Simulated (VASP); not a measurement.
Runs of VASP 6.6.1 on ScMo. The structure is that of space group Fm-3m (No. 225), or close to it. The cells are those of the table. The cell was generated, and may not be a known phase.

| level | spin | cell | k mesh | gap on the mesh (eV) | pressure (GPa) |
| --- | --- | --- | --- | --- | --- |
| PBE | off | a = 3.833 Å, angles 60.0°, 2 atoms | 6 × 6 × 6 | none | 0.4 |
| PBE | off | a = 3.608 Å, angles 60.0°, 2 atoms | 6 × 6 × 6 | none | (a) |
| PBE | collinear | a = 3.833 Å, angles 60.0°, 2 atoms | 6 × 6 × 6 | none | 0.4 |
| RPBE | off | a = 3.881 Å, angles 60.0°, 2 atoms | 18 × 18 × 18 | none | 0.3 |

Alike in all rows: task single point; potentials or basis VASP PAW PBE potentials, release 64 (Sc_sv, Mo_sv); cutoff (eV) 500; smearing gaussian 0.1 eV.

Q: Fill in the values left out.

A: (a) 23.1.

Caveats: the cell stands under pressure (at least some runs); the PAW data sets were made with another functional, which shifts forces and pressure a little (at least some runs).

A k mesh can miss the band edges, and the runs leave out spin-orbit coupling on Mo.

A gap of «none» marks levels without a gap at the run's occupations.

Wall time of the runs with 2 atoms in the input: PBE single point (3 runs), 15 to 44 s each; RPBE single point, 1.8 min. They ran on one MPI rank of Intel Xeon (Emerald Rapids) or Intel Xeon 8481C. Launch command: `mpirun -np 1 vasp_std > vasp.out`. The times give a sense of scale, and aren't a controlled comparison. The hosts were shared, so the times are rough.
